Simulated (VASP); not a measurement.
**SiPb: single point with PBE**

SiPb:

```xyz
2
Lattice="4.1299 0.0000 0.0000 0.0000 4.1299 0.0000 0.0000 0.0000 5.1285" Properties=species:S:1:pos:R:3 pbc="T T T"
Si    2.0649    2.0649    2.5643
Pb    0.0000    0.0000    0.0000
```

```json
{
  "Program": "VASP 6.6.1",
  "Task": "single point",
  "Functional": "PBE",
  "Potentials or basis": "VASP PAW PBE potentials, release 64 (Si, Pb_d)",
  "Cutoff": "500 eV",
  "k mesh": "8 × 8 × 7",
  "Occupations": "fermi-dirac, width 0.1 eV",
  "Spin": "no spin polarisation",
  "Dipole correction": "no",
  "Further INCAR settings": "ALGO = Normal; EDIFF = 1e-06; NBANDS = 16"
}
```

| Item | Value |
| --- | --- |
| Pressure | -8.2 GPa |
| Band gap on the k mesh | zero (bands 9 and 10 overlap by 2.00 eV) |

Stress tensor (GPa, compression positive):
```
-8.27  0.00  0.00
 0.00 -8.27  0.00
 0.00  0.00 -8.00
```

Levels at points of the mesh, in eV from the Fermi level:
```csv
k point,band 5,band 6,band 7,band 8,band 9,band 10,band 11,band 12,band 13,band 14
"(0.00, 0.00, 0.00)",-17.09,-9.05,-5.87,-1.26,0.73,0.73,3.85,3.99,3.99,4.22
"(0.50, 0.00, 0.00)",-17.09,-8.04,-6.58,-0.44,-0.30,0.44,1.03,1.81,3.04,6.00
"(0.50, 0.50, 0.00)",-17.07,-7.43,-5.92,-1.94,-1.94,0.96,2.07,2.07,2.09,4.88
```

Wall time 55 s on 1 thread of Intel(R) Xeon(R) Processor (Emerald Rapids), on a shared host, peak memory 0.23 GiB.

Caveat: the cell stands under tension; spin-orbit coupling is left out, which moves the levels of the heavy elements.
